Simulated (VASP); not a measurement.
Write the native input for VASP 6.6.1 that does the following.

- Task: single point
- Functional: PBE
- Potentials or basis: VASP PAW PBE potentials, release 64 (W_sv)
- Cutoff: 500 eV
- k mesh: 18 × 18 × 18
- Occupations: gaussian, width 0.05 eV
- Spin: no spin polarisation
- Dipole correction: no
- Further INCAR settings: ALGO = Normal; EDIFF = 1e-06; NBANDS = 13

The structure of W lies in POSCAR:

```
W
1.0
   -1.5916734762      1.5916734762      1.5916734762
    1.5916734762     -1.5916734762      1.5916734762
    1.5916734762      1.5916734762     -1.5916734762
W
1
Direct
    0.0000000000      0.0000000000      0.0000000000
```

These files were run (other wordings do the same):

INCAR

```
  ALGO = Normal
  EDIFF = 1E-6
  ENCUT = 500
  GGA = PE
  GGA_COMPAT = F
  ISIF = 2
  ISMEAR = 0
  LASPH = T
  LCHARG = F
  LREAL = F
  LWAVE = F
  NBANDS = 13
  NELM = 120
  PREC = Accurate
  SIGMA = 0.05
```

KPOINTS

```
k-points
0
Gamma
  18 18 18
```

Potentials or basis: VASP PAW PBE potentials, release 64 (W_sv).

The run is started by

```bash
$ cat potpaw_PBE.64/W_sv/POTCAR > POTCAR
$ mpirun -np 1 vasp_std > vasp.out
```

It gave:

```
Pressure               : 0.5 GPa
Band gap on the k mesh : zero (bands 7 and 8 overlap by 6.24 eV)
```

Caveat: spin-orbit coupling is left out, which moves the levels of the heavy elements.

Run time: 26 s on 1 thread of Intel Xeon 8481C, on a shared host, peak memory 0.15 GiB.
